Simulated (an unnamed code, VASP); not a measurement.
Two plane-wave programs on Cs3Al

```
CELL_PARAMETERS angstrom
5.28931 0.00000 0.00000
0.00000 5.28931 0.00000
0.00000 0.00000 5.28931
ATOMIC_POSITIONS crystal
Cs 0.00000 0.50000 0.50000
Cs 0.50000 0.00000 0.50000
Cs 0.50000 0.50000 0.00000
Al 0.00000 0.00000 0.00000
```

Alike in both runs: task relaxation of cell and atoms; functional PBE; k mesh 4 × 4 × 4; occupations gaussian, width 0.1 eV; no spin polarisation.

|  | VASP | unnamed code |
| --- | --- | --- |
| version | VASP 6.6.1 | unnamed code |
| potentials or method | VASP PAW PBE potentials, release 64 (Cs_sv, Al), cutoff 600 eV | scalar-relativistic, plane waves, PAW |
| valence electrons in the cell | 30 | 30 |

|  | VASP | unnamed code | unnamed code less VASP |
| --- | --- | --- | --- |
| gap on the k mesh at the Fermi level, each at its own relaxed structure (eV) | none | none | - |
| relaxed volume (Å³/atom) | 66.51 | 61.47 | -5.038 |
| relaxed length of the cell vector where the two differ most in proportion (Å) | 6.431 | 6.265 | -0.1667 |

A gap of «none» marks a metal or a gap that the smearing closes. One of these differences is far larger than is usual between the two programs; its cause wasn't traced.

Spin-orbit coupling is off throughout. Noted on VASP's run: the volume moved by over 15 %.

How long it took:

|  | VASP | unnamed code |
| --- | --- | --- |
| wall time | not given | 16 s |
| run on | 1 core | 1 thread |
| processor | Intel Xeon 6975P-C (Granite Rapids) | Arm Neoverse V1 |
| launch command | `mpirun -np 1 vasp_std > vasp.out` | `dft run input.yaml --threads 1 --pin off --max-ram 2560MiB --backend cpu --events-out ev --progress --plain --runs-dir out` |

Each time is that of a single run on a host shared with other jobs, which can slow it. The unnamed code's time covers its whole relaxation, of 6 steps. The unnamed code was a development build.
